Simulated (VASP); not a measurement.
Runs of VASP 6.6.1 on Ni. The structure is that of space group Fm-3m (No. 225), or close to it. The cells are those of the table. 

```tsv
task	cell	gap on the mesh (eV)	pressure (GPa)	moment (μB)
electric field gradients	a = 2.475, b = 2.475, c = 2.500 Å, angles 59.7, 59.7, 60.7°, 1 atom	none	-16.0	0.61
single point	a = 2.488, b = 2.488, c = 2.500 Å, angles 59.8, 59.8, 60.3°, 1 atom	none	(b)	0.61
single point	a = 2.475, b = 2.475, c = 2.450 Å, angles 60.3, 60.3, 59.3°, 1 atom	none	-12.4	0.61
single point	a = 2.463, b = 2.463, c = 2.425 Å, angles 60.5, 60.5, 59.0°, 1 atom	none	(a)	0.60
electric field gradients	a = 2.525, b = 2.525, c = 2.500 Å, angles 60.3, 60.3, 59.3°, 1 atom	none	-22.1	0.61
single point	a = 2.488, b = 2.488, c = 2.475 Å, angles 60.2, 60.2, 59.7°, 1 atom	none	-15.9	0.61
```

Alike in all rows: level LDA; potentials or basis VASP PAW LDA potentials, release 64 (Ni); spin collinear, ferromagnetic start; k mesh 20 × 20 × 20; cutoff (eV) 520; smearing fermi-dirac 0.05 eV.

Fill in the values left out.

(a) -8.1; (b) -17.6.

Caveats: the cell stands under tension.

A gap of «none» marks levels without a gap at the run's occupations.

Timing: 6 timed runs behind this took 5.8 to 7.6 min of wall time each (median 6.5 min), on one MPI rank of AMD EPYC 7571 or virtual AMD Turin. Launch command: `mpirun -np 1 vasp_std > vasp.out`. The hosts were shared, so the times are rough.
